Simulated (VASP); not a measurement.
Input of a VASP 6.6.1 run:

File INCAR:

```
SYSTEM = HfS2
ALGO = Normal
DIPOL = 0.5 0.5 0.381
EDIFF = 1E-6
ENCUT = 400
GGA = PE
GGA_COMPAT = .False.
IDIPOL = 3
ISIF = 2
ISMEAR = 0
IVDW = 12
LASPH = .True.
LCHARG = .False.
LDIPOL = .True.
LREAL = .False.
LWAVE = .False.
NBANDS = 31
NELM = 120
NELMDL = -8
PREC = Accurate
SIGMA = 0.05
```

Contents of KPOINTS:

```
k-points
0
Gamma
  9 9 1
  0 0 0
```

Contents of POSCAR:

```
HfS2
1.0
    3.6184391131      0.0000000000      0.0000000000
   -1.8092195565      3.1336601940      0.0000000000
    0.0000000000      0.0000000000     23.3221817532
Hf S
2 4
Direct
    0.0000000000      0.0000000000      0.2553597044
   -0.3333333333      0.3333333333      0.5062406442
    0.3333333333      0.6666666667      0.3177700506
    0.6666666667      0.3333333333      0.1929493582
    0.0000000000      1.0000000000      0.5686509904
    0.3333333333      0.6666666667      0.4438302980
```

Potentials or basis: VASP PAW PBE potentials, release 64 (Hf_pv, S).

Run with:

```bash
$ cat potpaw_PBE.64/Hf_pv/POTCAR potpaw_PBE.64/S/POTCAR > POTCAR
$ mpirun -np 1 vasp_std > vasp.out
```

**Question.** Predict the largest force.

**Answer.** 0.528 eV/Å.

**Question.** Estimate the dispersion energy per atom.

**Answer.** -0.278 eV.

**Question.** Estimate the band gap on the k mesh.

**Answer.** 1.03 eV (least direct gap 1.67 eV).

Forces in eV/Å, atoms in the order of the input:
```
Hf   0.000  0.000  0.003
Hf   0.000  0.000 -0.003
S    0.000  0.000 -0.528
S    0.000  0.000  0.078
S    0.000  0.000 -0.078
S    0.000  0.000  0.528
```

Caveat: spin-orbit coupling is left out, which moves the levels of the heavy elements.

The PBE+D3(BJ) single point behind this (6 atoms in its input) took 1.9 min of wall time on one MPI rank of Intel Xeon 8481C. The host was shared with other jobs, which can slow a run.
